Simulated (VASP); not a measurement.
Set up this calculation in VASP 6.6.1, as the native input.

```
Task                   : single point
Functional             : PBEsol
Potentials or basis    : VASP PAW PBE potentials, release 64 (Hf_pv, N)
Cutoff                 : 520 eV
k mesh                 : 6 × 6 × 8
Occupations            : gaussian, width 0.1 eV
Spin                   : no spin polarisation
Dipole correction      : no
Further INCAR settings : ALGO = Normal; EDIFF = 1e-07; NBANDS = 34
```

The structure of Hf2N lies in POSCAR:

```
Hf2N
1.0
    5.3693977654      0.0676091837     -0.0100803791
    0.0676091837      5.3410076941     -0.0219378807
   -0.0061511044     -0.0133866191      3.2797232594
Hf N
4 2
Direct
    0.3051421287      0.3155232424      0.0022894410
    0.7149827838      0.7047324257     -0.0067798012
    0.7914297399      0.2086445349      0.4845145773
    0.2056250317      0.8024808480      0.5019572923
    0.0025836130      0.0049123148     -0.0173675411
    0.5018637063      0.5025965176      0.5211968231
```

This cell differs from its parent crystal: atoms moved at random and the cell strained at random.

The input as run:

INCAR

```
SYSTEM = Hf2N
PREC = Accurate
ENCUT = 520
EDIFF = 1E-7
ISMEAR = 0
SIGMA = 0.1
LREAL = .FALSE.
LASPH = .TRUE.
NELM = 100
ALGO = Normal
ISIF = 2
LWAVE = .FALSE.
LCHARG = .FALSE.
GGA = PS
NBANDS = 34
```

KPOINTS

```
Automatic mesh
0
G
  6 6 8
  0 0 0
```

Potentials or basis: VASP PAW PBE potentials, release 64 (Hf_pv, N).

Command:

```bash
$ cat potpaw_PBE.64/Hf_pv/POTCAR potpaw_PBE.64/N/POTCAR > POTCAR
$ mpirun -np 1 vasp_std > vasp.out
```

It gave:

The pressure is -7.2 GPa, the largest force is 1.286 eV/Å and the band gap on the k mesh is zero (bands 25 and 26 overlap by 2.40 eV).

Caveat: the cell differs from its parent crystal (atoms moved at random and the cell strained at random); the cell stands under tension; the PAW data sets were made with another functional, which shifts forces and pressure a little; spin-orbit coupling is left out, which moves the levels of the heavy elements.

It took 2.6 min on 1 thread of Intel(R) Xeon(R) 6975P-C (Granite Rapids) (shared host), peak memory 0.45 GiB.
